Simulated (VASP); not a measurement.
# MgO (I4/mmm) in VASP: G0W0 quasiparticle levels with PBE

Aim: the G0W0 quasiparticle levels of MgO with PBE.

All numbers are computed with VASP 6.6.1; they aren't measurements. Logs are shortened: lines on timing, memory, paths and dates and some standing lists are left out, and cuts for length are marked.

### Step 1. The cell of the first run

It takes space group I4/mmm (No. 139, tetragonal). Conventional cell: a = 2.973 Å, b = 2.973 Å, c = 3.965 Å, α = 90.00°, β = 90.00°, γ = 90.00°. Within 2.6 Å of Mg (site symmetry 4/mmm) lie 6 O at 1.98 to 2.10 Å. O (site symmetry 4/mmm) has 6 Mg at 1.98 to 2.10 Å within 2.6 Å.

### Step 2. G0W0 quasiparticle levels, PBE

Contents of POSCAR:

```
MgO
1.0
    0.0000000000      2.1021680256      2.1021680256
    1.9825546649      0.0000000000      2.1021680256
    1.9825546649      2.1021680256      0.0000000000
Mg O
1 1
Direct
    0.0000000000      0.0000000000      0.0000000000
    0.5000000000      0.5000000000      0.5000000000
```

Contents of INCAR.step1:

```
SYSTEM = MgO
ALGO = Normal ; EDIFF = 1E-8
ENCUT = 500 ; GGA = PE
ISMEAR = 0 ; LASPH = .TRUE.
LCHARG = .FALSE. ; LREAL = .FALSE.
LWAVE = .TRUE. ; NELM = 80
PREC = Accurate ; SIGMA = 0.01
```

Contents of INCAR.step2:

```
SYSTEM = MgO
ALGO = Exact ; EDIFF = 1E-8
ENCUT = 500 ; GGA = PE
ISMEAR = 0 ; ISTART = 1
LASPH = .TRUE. ; LCHARG = .FALSE.
LOPTICS = .TRUE. ; LREAL = .FALSE.
LWAVE = .TRUE. ; NBANDS = 77
NELM = 1 ; PREC = Accurate
SIGMA = 0.01
```

Contents of INCAR.step3:

```
SYSTEM = MgO
ALGO = EVGW0 ; EDIFF = 1E-8
ENCUT = 500 ; ENCUTGW = 150.0
GGA = PE ; ISMEAR = 0
ISTART = 1 ; LASPH = .TRUE.
LCHARG = .FALSE. ; LREAL = .FALSE.
LWAVE = .FALSE. ; NBANDS = 77
NBANDSGW = 12 ; NELMGW = 1
NOMEGA = 96 ; OMEGAMAX = 20
PREC = Accurate ; PRECFOCK = Fast
SIGMA = 0.01
```

Contents of KPOINTS:

```
k-points
0
G
  6 6 6
  0 0 0
```

Potentials or basis: VASP PAW PBE potentials, release 64 (Mg_GW, O_GW).

Launch:

```bash
$ cat potpaw_PBE.64/Mg_GW/POTCAR potpaw_PBE.64/O_GW/POTCAR > POTCAR
$ cp INCAR.step1 INCAR
$ mpirun -np 1 vasp_std > vasp.out
$ cp INCAR.step2 INCAR
$ mpirun -np 1 vasp_std > vasp.out
$ cp INCAR.step3 INCAR
$ mpirun -np 1 vasp_std > vasp.out
```

OUTCAR:

```text
SYSTEM = MgO
   EDIFF = 1E-8
   ENCUT = 500
   ENCUTGW = 150.0
   GGA = PE
   ISMEAR = 0
   ISTART = 1
   LASPH = .TRUE.
   LREAL = .FALSE.
   NELMGW = 1
   PREC = Accurate
   PRECFOCK = Fast

 ion  position               nearest neighbor table
   1  0.000  0.000  0.000-   2 1.98   2 1.98   2 2.10   2 2.10   2 2.10   2 2.10
   2  0.500  0.500  0.500-   1 1.98   1 1.98   1 2.10   1 2.10   1 2.10   1 2.10

  LATTYP: Found a body centered tetragonal cell.
 ALAT       =     2.9729145322
 C/A-ratio  =     1.3337448106

  Lattice vectors:

 A1 = (  -1.9825546649,   0.0000000000,  -2.1021680256)
 A2 = (  -1.9825546649,   0.0000000000,   2.1021680256)
 A3 = (   1.9825546649,   2.1021680256,   0.0000000000)

Analysis of symmetry for initial positions (statically):
=====================================================================
 Subroutine PRICEL returns:
 Original cell was already a primitive cell.

 Routine SETGRP: Setting up the symmetry group for a
 body centered tetragonal supercell.

 Subroutine GETGRP returns: Found 16 space group operations
 (whereof 16 operations were pure point group operations)
 out of a pool of 16 trial point group operations.

The static configuration has the point symmetry D_4h.

Analysis of symmetry for dynamics (positions and initial velocities):
=====================================================================
 Subroutine PRICEL returns:
 Original cell was already a primitive cell.

 Routine SETGRP: Setting up the symmetry group for a
 body centered tetragonal supercell.

 Subroutine GETGRP returns: Found 16 space group operations
 (whereof 16 operations were pure point group operations)
 out of a pool of 16 trial point group operations.

The dynamic configuration has the point symmetry D_4h.

 Subroutine INISYM returns: Found 16 space group operations
 (whereof 16 operations are pure point group operations),
 and found     1 'primitive' translations

----------------------------------------------------------------------------------------

                                     Primitive cell

  volume of cell :      17.5223

  direct lattice vectors                    reciprocal lattice vectors
     0.000000000  2.102168026  2.102168026    -0.252199855  0.237849684  0.237849684
     1.982554665  0.000000000  2.102168026     0.252199855 -0.237849684  0.237849684
     1.982554665  2.102168026  0.000000000     0.252199855  0.237849684 -0.237849684

  length of vectors
     2.972914532  2.889573222  2.889573222     0.420416117  0.420416117  0.420416117

  position of ions in fractional coordinates (direct lattice)
     0.000000000  0.000000000  0.000000000
     0.500000000  0.500000000  0.500000000

  ion indices of the primitive-cell ions
   primitive index   ion index
                 1           1
                 2           2

----------------------------------------------------------------------------------------

 KPOINTS: k-points

Automatic generation of k-mesh.
 Grid dimensions read from file:
 generate k-points for:    6    6    6

 Generating k-lattice:

  Cartesian coordinates                     Fractional coordinates (reciprocal lattice)
    -0.042033309  0.039641614  0.039641614     0.166666667  0.000000000  0.000000000
     0.042033309 -0.039641614  0.039641614     0.000000000  0.166666667 -0.000000000
     0.042033309  0.039641614 -0.039641614     0.000000000 -0.000000000  0.166666667

  Length of vectors
     0.070069353  0.070069353  0.070069353

  Shift w.r.t. Gamma in fractional coordinates (k-lattice)
     0.000000000  0.000000000  0.000000000

 Subroutine IBZKPT returns following result:
 ===========================================

 Found     30 irreducible k-points:

 Following reciprocal coordinates:
            Coordinates               Weight
  0.000000  0.000000  0.000000      1.000000
  0.166667 -0.000000 -0.000000      8.000000
  0.333333 -0.000000 -0.000000      8.000000
  0.500000  0.000000  0.000000      4.000000
  0.166667  0.166667  0.000000      4.000000
  0.333333  0.166667  0.000000     16.000000
[... 16 lines left out ...]
 -0.333333  0.500000  0.166667      4.000000
  0.333333 -0.333333  0.166667      8.000000
 [... further k-points ...]
   k-points           NKPTS =     30   k-points in BZ     NKDIM =    216   number of bands    NBANDS=     77
   number of dos      NEDOS =    301   number of ions     NIONS =      2
   total plane-waves  NPLWV =  13824
   dimension x,y,z NGX =    24 NGY =   24 NGZ =   24
   dimension x,y,z NGXF=    48 NGYF=   48 NGZF=   48
   ions per type =               1   1
   NGX,Y,Z   is equivalent  to a cutoff of  13.42, 13.81, 13.81 a.u.
   NGXF,Y,Z  is equivalent  to a cutoff of  26.84, 27.62, 27.62 a.u.
 SYSTEM =  MgO
   PREC   = accura    normal or accurate (medium, high low for compatibility)
   ISTART =      1    job   : 0-new  1-cont  2-samecut
   ICHARG =      0    charge: 1-file 2-atom 10-const
   ISPIN  =      1    spin polarized calculation?
   LNONCOLLINEAR =      F non collinear calculations
   LSORBIT =      F    spin-orbit coupling
   LASPH  =      T    aspherical Exc in radial PAW
   ENCUT  =  500.0 eV  36.75 Ry    6.06 a.u.   5.42  5.27  5.27*2*pi/ulx,y,z
   NELM   =     60;   NELMIN=  2; NELMDL=  0     # of ELM steps
   EDIFF  = 0.1E-07   stopping-criterion for ELM
   LREAL  =      F    real-space projection
   EDIFFG = 0.1E-06   stopping-criterion for IOM
   NSW    =      0    number of steps for IOM
   IBRION =     -1    ionic relax: 0-MD 1-quasi-New 2-CG
   NFREE  =      0    steps in history (QN), initial steepest desc. (CG)
   ISIF   =      0    stress and relaxation
   ISYM   =      3    0-nonsym 1-usesym 2-fastsym
   POTIM  = 0.5000    time-step for ionic-motion
   TEBEG  =    0.0;   TEEND  =   0.0 temperature during run
   PSTRESS=    0.0 pullay stress
   NELECT =       8.0000    total number of electrons
   NUPDOWN=      -1.0000    fix difference up-down
   EMIN   =  10.00;   EMAX   =-10.00  energy-range for DOS
   EFERMI =   0.00;   METHOD = LEGACY
   ISMEAR =     0;   SIGMA  =   0.01  broadening in eV -4-tet -1-fermi 0-gaus
   EFERMI_NEDOS =   21; number of points for ismear=-14 and -15
   IALGO  =     38    algorithm
   IMIX   =      4    mixing-type and parameters
     AMIX     =   0.40;   BMIX     =  1.00
     AMIX_MAG =   1.60;   BMIX_MAG =  1.00
  volume/ion in A,a.u.               =       8.76        59.12
  Fermi-wavevector in a.u.,A,eV,Ry     =   1.260593  2.382175 21.620939  1.589094
  Thomas-Fermi vector in A             =   2.394095
   LORBIT       =      0    0 simple, 1 ext, 2 COOP (PROOUT), +10 PAW based schemes
   GGA     = PE    functional components
   LHFCALC =     T    Hartree Fock is set to
   PRECFOCK=fast      Normal, Fast or Accurate (Low or Medium for compatibility)
   ENCUT4O =  -1.0   cutoff for four orbital integrals eV
   NKREDX  =     1    reduce k-point grid by
   NKREDY  =     1    reduce k-point grid by
   NKREDZ  =     1    reduce k-point grid by
   AEXX    =    1.0000 exact exchange contribution
   HFSCREEN=    0.0000 screening length (either q_TF or 0.3 A-1)
   HFSCREENC=   0.0000 screening length for correlation (either q_TF or 0.3 A-1)
   ENCUTFOCK=  -1.0 apply spherical cutoff to Coloumb kernel
   IVDW    =     0    specifies the selected vdW correction
   LEPSILON=     F    determine dielectric tensor
   LRPA    =     F    only Hartree local field effects (RPA)
   LRPAFORCE           =     F    calculate RPA forces
   ENCUTGW             = 150.0    cutoff for response function in eV
   ENCUTGWSOFT         = 120.0    soft cutoff for Coulomb kernel in GW response function in eV
   ENCUTLF             =  -1.0    cutoff for local field effects
   NELMGW              =     1    number of iterations in solving QP/BSE equation
   NELMHF              =     1    number of iterations in the inner HF iteration
   NKREDLFX            =     1    NKREDLFY  =   1   NKREDLFZ  =   1
 non-spin polarized calculation
 Gauss-broadening in eV      SIGMA  =   0.01
  energy-cutoff  :      500.00
  volume of cell :       17.52
 maximum number of plane-waves:       463
 NGX is ok and might be reduce to    24
   NGX = 11   NGY = 11   NGZ = 11
 maximum number of plane-waves:        80
 NGX is ok and might be reduce to    14

 QP shifts <psi_nk| G(iteration)W_0 |psi_nk>: iteration 1
 for sc-GW calculations column KS-energies equals QP-energies in previous step
 and V_xc(KS)=  KS-energies - (<T + V_ion + V_H > + <T+V_H+V_ion>^1  + <V_x>^1)

 k-point   1 :       0.0000    0.0000    0.0000
  band No.  KS-energies  QP-energies   sigma(KS)   V_xc(KS)     V^pw_x(r,r')   Z            occupation Imag(sigma)

      1     -13.9403     -16.1321     -21.3385     -18.0990     -29.9634       0.6766       2.0000       0.9993
      2       3.5873       2.1904     -21.6900     -19.9276     -25.6464       0.7926       2.0000       0.0396
      3       3.7155       2.3593     -21.5831     -19.8750     -25.3870       0.7939       2.0000       0.0383
      4       3.7155       2.3593     -21.5831     -19.8750     -25.3870       0.7939       2.0000       0.0383
      5       9.0185      10.3328     -10.9699     -12.5216      -7.5876       0.8470       0.0000      -0.0386
      6      19.6771      21.0298      -7.7643      -9.3747      -3.3090       0.8400       0.0000      -0.0634
      7      19.6771      21.0298      -7.7643      -9.3747      -3.3090       0.8400       0.0000      -0.0634
      8      20.3139      21.5963      -7.5866      -9.1230      -3.0472       0.8346       0.0000      -0.0722
      9      23.9873      24.4479      -7.5469      -8.1536      -1.7622       0.7590       0.0000      -0.3314
     10      24.8017      26.3943      -8.0699      -9.9924      -3.3708       0.8285       0.0000      -0.0990
     11      26.8815      28.5592      -8.2515     -10.2778      -3.4464       0.8279       0.0000      -0.1410
     12      28.2747      29.8086      -7.4770      -9.4087      -1.7708       0.7941       0.0000      -0.3202

 k-point   2 :       0.1667   -0.0000   -0.0000
  band No.  KS-energies  QP-energies   sigma(KS)   V_xc(KS)     V^pw_x(r,r')   Z            occupation Imag(sigma)
[... 353 lines left out ...]
      1     -12.2550     -14.5231     -22.9249     -19.7963     -31.3968       0.7249       2.0000       0.9451
      2      -0.1541      -2.0631     -18.1609     -15.7068     -22.2384       0.7779       2.0000       0.0609
      3       1.0509      -0.7362     -18.9489     -16.6726     -22.8720       0.7851       2.0000       0.0509
      4       2.2218       0.6103     -20.3748     -18.3274     -24.3886       0.7871       2.0000       0.0452
      5      14.7866      16.3636     -10.8605     -12.7710      -6.7530       0.8255       0.0000      -0.0545
      6      16.1491      17.9070     -11.5851     -13.7411      -7.2479       0.8153       0.0000      -0.0625
      7      17.1471      18.8982      -9.2373     -11.3345      -5.0005       0.8350       0.0000      -0.0535
      8      21.5654      23.1798      -9.1659     -11.1738      -4.1215       0.8040       0.0000      -0.1273
      9      25.6215      26.9579      -8.0521      -9.6953      -2.7703       0.8132       0.0000      -0.2908
     10      27.0277      28.3568      -8.2954      -9.9451      -2.6587       0.8057       0.0000      -0.4031
     11      31.9457      33.8239      -8.8837     -11.1124      -3.3729       0.8427       0.0000      -0.6092
     12      32.4105      33.7064      -7.0347      -8.6012      -1.3600       0.8272       0.0000      -0.7095

 [... further k-points ...]
```

Run time: 4.3 min. Hardware: 1 thread of Intel Xeon Platinum 8488C (Sapphire Rapids), shared host; peak memory 0.37 GiB.

What came out:

```
Quasiparticle gap                                   : 7.97 eV
Least direct quasiparticle gap                      : 7.97 eV
Band gap of the starting levels on the mesh         : 5.30 eV
Least direct gap of the starting levels on the mesh : 5.30 eV
```

Caveat: the k points lie up to 0.44 Å⁻¹ apart; bands, screening cutoff and mesh are small and nothing is extrapolated, so the quasiparticle values aren't converged.
